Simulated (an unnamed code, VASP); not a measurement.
TaS2: VASP beside the unnamed code

```
S Ta
1.0
     3.30152    0.00000    0.00000
    -1.65076    2.85920    0.00000
     0.00000    0.00000   25.92000
S Ta
2 1
Direct
  0.66667 0.33333 0.30030
  0.66667 0.33333 0.42136
  0.33333 0.66667 0.36094
```

Alike in both runs: task single point; functional PBE; dispersion D3(BJ); k mesh 12 × 12 × 1; occupations gaussian, width 0.04 eV; no spin polarisation.

|  | VASP | unnamed code |
| --- | --- | --- |
| version | VASP 6.6.1 | unnamed code |
| potentials or method | VASP PAW PBE potentials, release 64 (S, Ta_pv), cutoff 400 eV | scalar-relativistic, plane waves, PAW |
| valence electrons in the cell | 23 | 25 |

The unnamed code gave:

- gap on the k mesh at the Fermi level (eV): none
- rms of the force components (eV/Å): 0.034

Task: Which values does VASP return?

Result: gap on the k mesh at the Fermi level (eV): none; rms of the force components (eV/Å): 0.035.

A gap of «none» marks a metal or a gap that the smearing closes. VASP's potentials hold 23 valence electrons a cell and the unnamed code's 25, so a difference there can come from the potentials and not from the codes.

Spin-orbit coupling is off throughout.

How long it took:

|  | VASP | unnamed code |
| --- | --- | --- |
| wall time | not given | 7.1 s |
| run on | 1 core | 2 threads |
| processor | Intel Xeon Platinum 8375C (Ice Lake) | AMD EPYC 7R43 (Zen 3) |
| launch command | `mpirun -np 1 vasp_std > vasp.out` | `dft run input.yaml --threads 2 --pin off --max-ram 5120MiB --backend cpu --events-out ev --progress --plain --runs-dir out` |

Each run was timed once on a host shared with other jobs, which can slow it. A run may also have computed things that aren't shown. The unnamed code was a development build. These times show the scale of the cost.
